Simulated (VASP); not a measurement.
Wanted: the native input for a VASP 6.6.1 run.

```
Task                   : single point
Functional             : r2SCAN
Potentials or basis    : VASP PAW PBE potentials, release 64 (Sb, Se, Ga_d)
Cutoff                 : 550 eV
k mesh                 : 7 × 7 × 7
Occupations            : fermi-dirac, width 0.1 eV
Spin                   : no spin polarisation
Dipole correction      : no
Further INCAR settings : ALGO = Normal; EDIFF = 1e-06; NBANDS = 44
```

Crystal: Ga3SbSe4.

```
Sb Se Ga
1.0
    -3.69916    3.69916    3.69916
     3.69916   -3.69916    3.69916
     3.69916    3.69916   -3.69916
Sb Se Ga
1 4 3
Direct
  0.00000 0.00000 0.00000
  0.38040 0.38040 0.38040
  0.61960 0.00000 0.00000
  0.00000 0.00000 0.61960
  0.00000 0.61960 0.00000
  0.00000 0.50000 0.50000
  0.50000 0.00000 0.50000
  0.50000 0.50000 0.00000
```

One way to write it, as run:

POSCAR

```
Ga3SbSe4
1.0
   -3.6991610000      3.6991610000      3.6991610000
    3.6991610000     -3.6991610000      3.6991610000
    3.6991610000      3.6991610000     -3.6991610000
Sb Se Ga
1 4 3
Direct
    0.0000000000      0.0000000000      0.0000000000
    0.3804000000      0.3804000000      0.3804000000
    0.6196000000      0.0000000000      0.0000000000
    0.0000000000      0.0000000000      0.6196000000
    0.0000000000      0.6196000000      0.0000000000
    0.0000000000      0.5000000000      0.5000000000
    0.5000000000      0.0000000000      0.5000000000
    0.5000000000      0.5000000000      0.0000000000
```

INCAR.step1

```
SYSTEM = Ga3SbSe4
ALGO = Normal ; EDIFF = 1E-5
ENCUT = 550 ; GGA = PE
GGA_COMPAT = .False. ; ISMEAR = -1
LASPH = .True. ; LCHARG = .False.
LREAL = .False. ; LWAVE = .True.
NBANDS = 44 ; NELM = 120
PREC = Accurate ; SIGMA = 0.1
```

INCAR.step2

```
SYSTEM = Ga3SbSe4
ALGO = Normal ; EDIFF = 1E-6
ENCUT = 550 ; GGA_COMPAT = .False.
ISIF = 2 ; ISMEAR = -1
ISTART = 1 ; LASPH = .True.
LCHARG = .True. ; LELF = .True.
LMIXTAU = .True. ; LREAL = .False.
LVHAR = .True. ; LWAVE = .False.
METAGGA = R2SCAN ; NBANDS = 44
NELM = 120 ; PREC = Accurate
SIGMA = 0.1
```

KPOINTS

```
k-points
0
Gamma
  7 7 7
  0 0 0
```

Potentials or basis: VASP PAW PBE potentials, release 64 (Sb, Se, Ga_d).

Launch:

```console
$ cat potpaw_PBE.64/Sb/POTCAR potpaw_PBE.64/Se/POTCAR potpaw_PBE.64/Ga_d/POTCAR > POTCAR
$ cp INCAR.step1 INCAR
$ mpirun -np 1 vasp_std > vasp.out
$ cp INCAR.step2 INCAR
$ mpirun -np 1 vasp_std > vasp.out
```

It gave:

```
Pressure               : 3.7 GPa
Largest force          : 0.960 eV/Å
Band gap on the k mesh : 0.32 eV (least direct gap 0.51 eV)
```

Caveat: the cell stands under pressure; the PAW data sets were made with another functional, which shifts forces and pressure a little; spin-orbit coupling is left out, which moves the levels of the heavy elements; an odd mesh through Γ misses points on the zone boundary, where band edges can lie.

Wall time 21 min on 1 thread of Oxide Virtual Turin-like Processor, on a shared host, peak memory 0.45 GiB.
